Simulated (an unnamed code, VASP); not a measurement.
This is a calculation of TiO2 for VASP 6.6.1.

The input POSCAR:

```
TiO2
1.0
    1.5266980925      0.8814395546      7.1184721853
   -1.5266980925      0.8814395546      7.1184721853
    0.0000000000     -1.7628791093      7.1184721853
Ti O
1 2
Direct
    0.0000000000      0.0000000000      0.0000000000
    0.3795330000      0.3795330000      0.3795330000
    0.6204670000      0.6204670000      0.6204670000
```

The input INCAR.step1:

```
SYSTEM = TiO2
PREC     = Accurate       ! precision mode
ENCUT    = 520            ! plane-wave cutoff, eV
ISMEAR   = -1             ! smearing method
SIGMA    = 0.05           ! smearing width, eV
LREAL    = .FALSE.        ! projectors in reciprocal space
LASPH    = .TRUE.         ! aspherical terms in the spheres
NELM     = 100            ! most SCF steps
NBANDS   = 19             ! bands
GGA      = PE             ! functional
ALGO     = Normal         ! electronic algorithm
EDIFF    = 1E-4           ! SCF threshold, eV
LWAVE    = .TRUE.         ! write WAVECAR
LCHARG   = .FALSE.        ! write CHGCAR
```

Contents of INCAR.step2:

```
SYSTEM = TiO2
PREC     = Accurate       ! precision mode
ENCUT    = 520            ! plane-wave cutoff, eV
EDIFF    = 1E-6           ! SCF threshold, eV
ISMEAR   = -1             ! smearing method
SIGMA    = 0.05           ! smearing width, eV
LREAL    = .FALSE.        ! projectors in reciprocal space
LASPH    = .TRUE.         ! aspherical terms in the spheres
NELM     = 100            ! most SCF steps
ALGO     = Normal         ! electronic algorithm
ISIF     = 2              ! what is computed and relaxed
LWAVE    = .FALSE.        ! write WAVECAR
LCHARG   = .TRUE.         ! write CHGCAR
METAGGA  = R2SCAN         ! meta-GGA
LMIXTAU  = .TRUE.       
LELF     = .TRUE.         ! ELF
LVHAR    = .TRUE.       
NBANDS   = 19             ! bands
ISTART   = 1
```

The input KPOINTS:

```
regular mesh
0
G
  10 10 10
  0 0 0
```

Potentials or basis: VASP PAW PBE potentials, release 64 (Ti_sv, O).

Command:

```console
$ cat potpaw_PBE.64/Ti_sv/POTCAR potpaw_PBE.64/O/POTCAR > POTCAR
$ cp INCAR.step1 INCAR
$ mpirun -np 1 vasp_std > vasp.out
$ cp INCAR.step2 INCAR
$ mpirun -np 1 vasp_std > vasp.out
```

Question: Translate it to the unnamed code. Potentials there: unnamed-code PAW.

Answer: As run (the cutoff follows the program's own potentials):

input.yaml

```yaml
crystal:
  lattice:
    - [1.5266980925, 0.8814395546, 7.1184721853]
    - [-1.5266980925, 0.8814395546, 7.1184721853]
    - [0.0, -1.7628791093, 7.1184721853]
  atoms:
    - { symbol: Ti, position: [0.0, 0.0, 0.0] }
    - { symbol: O, position: [0.379533, 0.379533, 0.379533] }
    - { symbol: O, position: [0.620467, 0.620467, 0.620467] }
hamiltonian:
  xc: r2scan
  pseudopotentials: { kind: paw }
kpoints:
  mp_grid: { grid: [10, 10, 10] }
scf:
  occupations: { method: fermi_dirac, width: 0.05 }
output:
  forces: true
  stress: true
  eigenvalues: true
```

Potentials or basis: unnamed-code PAW.

The run is started by

```console
$ dft run input.yaml --threads 1 --pin off --max-ram 3584MiB --backend cpu --events-out ev --progress --plain --runs-dir out
```

Both were run:

|  | VASP | unnamed code | unnamed code less VASP |
| --- | --- | --- | --- |
| gap on the k mesh at the Fermi level (eV) | 2.89 | 2.86 | -0.026 |
| least direct gap on the mesh (eV) | 3.12 | 3.09 | -0.033 |
| pressure (GPa) | -9.2 | -9.8 | -0.63 |
| traceless stress, the component that is largest in VASP (GPa) | 2.72 | 3.10 | +0.376 |
| rms of the force components (eV/Å) | 0.536 | 0.572 | +0.0358 |

VASP's potentials were made for PBE, not for r2SCAN. Atom by atom the forces differ by 0.036 eV/Å (rms over components).

Run times:

|  | VASP | unnamed code |
| --- | --- | --- |
| wall time | not given | 13 s |
| run on | 1 core | 1 thread |
| processor | AMD EPYC 9R45 (Zen 5) | Intel Xeon at 2.3 GHz |
| launch command | `mpirun -np 1 vasp_std > vasp.out` | `dft run input.yaml --threads 1 --pin off --max-ram 3584MiB --backend cpu --events-out ev --progress --plain --runs-dir out` |

Each time is that of a single run on a host shared with other jobs, which can slow it. A time includes anything else that the run computed. The unnamed code was a development build. These times show the scale of the cost.
